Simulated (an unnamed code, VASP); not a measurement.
# Zn36H9C3NO36: VASP beside the unnamed code

```
Zn O N C H
1.0
     9.75000    0.00000    0.00000
     0.00000   10.41400    0.00000
     0.00000    0.00000   22.06736
Zn O N C H
36 36 1 3 9
Direct
  0.16667 0.00000 0.11329
  0.00000 0.25000 0.15580
  0.00234 0.00035 0.24144
  0.16769 0.25430 0.28307
  0.17365 0.99581 0.36844
  0.99942 0.25442 0.41289
  0.16667 0.50000 0.11329
  0.00000 0.75000 0.15580
  0.99503 0.49939 0.23962
  0.16786 0.74853 0.28174
  0.16460 0.49896 0.36727
  0.99469 0.75051 0.41035
  0.50000 0.00000 0.11329
  0.33333 0.25000 0.15580
  0.33791 0.00546 0.24244
  0.49945 0.24692 0.28478
  0.50003 0.00514 0.36855
  0.33457 0.25542 0.40906
  0.50000 0.50000 0.11329
  0.33333 0.75000 0.15580
  0.33449 0.49683 0.24124
  0.50408 0.74800 0.28315
  0.49793 0.50009 0.36752
  0.33541 0.75166 0.41061
  0.83333 0.00000 0.11329
  0.66667 0.25000 0.15580
  0.67013 0.99689 0.23927
  0.83199 0.24857 0.28597
  0.83699 0.00091 0.36963
  0.66765 0.25247 0.41001
  0.83333 0.50000 0.11329
  0.66667 0.75000 0.15580
  0.66655 0.49664 0.24155
  0.83281 0.75222 0.28447
  0.83530 0.49534 0.36835
  0.66440 0.75081 0.41076
  0.16667 0.18850 0.11329
  0.00000 0.43850 0.15580
  0.00096 0.18604 0.23736
  0.16868 0.44099 0.28234
  0.16714 0.18959 0.36717
  0.99391 0.43750 0.41111
  0.16667 0.68850 0.11329
  0.00000 0.93850 0.15580
  0.99991 0.68973 0.24092
  0.16760 0.93667 0.28286
  0.16165 0.68983 0.36715
  0.00016 0.94060 0.41107
  0.50000 0.18850 0.11329
  0.33333 0.43850 0.15580
  0.33209 0.19202 0.24112
  0.50301 0.43953 0.28431
  0.49609 0.19129 0.36678
  0.33931 0.43731 0.40988
  0.50000 0.68850 0.11329
  0.33333 0.93850 0.15580
  0.33199 0.69383 0.24175
  0.50125 0.93628 0.28408
  0.50122 0.68535 0.36635
  0.33469 0.93898 0.41176
  0.83333 0.18850 0.11329
  0.66667 0.43850 0.15580
  0.66959 0.18875 0.23917
  0.83593 0.43562 0.28125
  0.83015 0.19046 0.36729
  0.66454 0.43719 0.41092
  0.83333 0.68850 0.11329
  0.66667 0.93850 0.15580
  0.67332 0.69235 0.24033
  0.83260 0.94167 0.28424
  0.83613 0.68941 0.36945
  0.66523 0.93578 0.41034
  0.33328 0.75109 0.50506
  0.19664 0.71250 0.52130
  0.43233 0.65804 0.51968
  0.36967 0.87855 0.52209
  0.16933 0.62006 0.50199
  0.18533 0.71116 0.57208
  0.12004 0.78690 0.50596
  0.39979 0.56385 0.50485
  0.43910 0.64872 0.57134
  0.53306 0.68226 0.50165
  0.29839 0.94922 0.50282
  0.46573 0.90424 0.50315
  0.37254 0.88649 0.57246
```

Alike in both runs: task single point; functional PBE; dispersion D3(BJ); k mesh 1 × 1 × 1; occupations gaussian, width 0.03 eV; no spin polarisation.

|  | VASP | unnamed code |
| --- | --- | --- |
| version | VASP 6.6.1 | unnamed code |
| potentials or method | VASP PAW PBE potentials, release 64 (Zn, O, N, C, H) | scalar-relativistic, plane waves, PAW |
| plane-wave cutoff (eV) | 520 | 420 |
| valence electrons in the cell | 674 | 674 |

|  | VASP | unnamed code | unnamed code less VASP |
| --- | --- | --- | --- |
| rms of the force components (eV/Å) | 0.654 | 0.655 | +0.0012 |

The k mesh is coarse, so the values compare programs but aren't converged.

Time and hardware:

|  | VASP | unnamed code |
| --- | --- | --- |
| wall time | not given | 26 s |
| run on | 4 cores (one MPI rank each) | 8 threads |
| processor | Intel Xeon Platinum 8259CL (Skylake/Cascade Lake) | Intel Xeon at 2.5 GHz (Skylake/Cascade Lake) |
| launch command | `mpirun -np 4 vasp_gam > vasp.out` | `dft run input.yaml --threads 8 --pin off --max-ram 15360MiB --backend cpu --events-out ev --progress --plain --runs-dir out` |

Each time is that of a single run on a host shared with other jobs, which can slow it. A time includes anything else that the run computed. The unnamed code was a development build. These times show the scale of the cost.
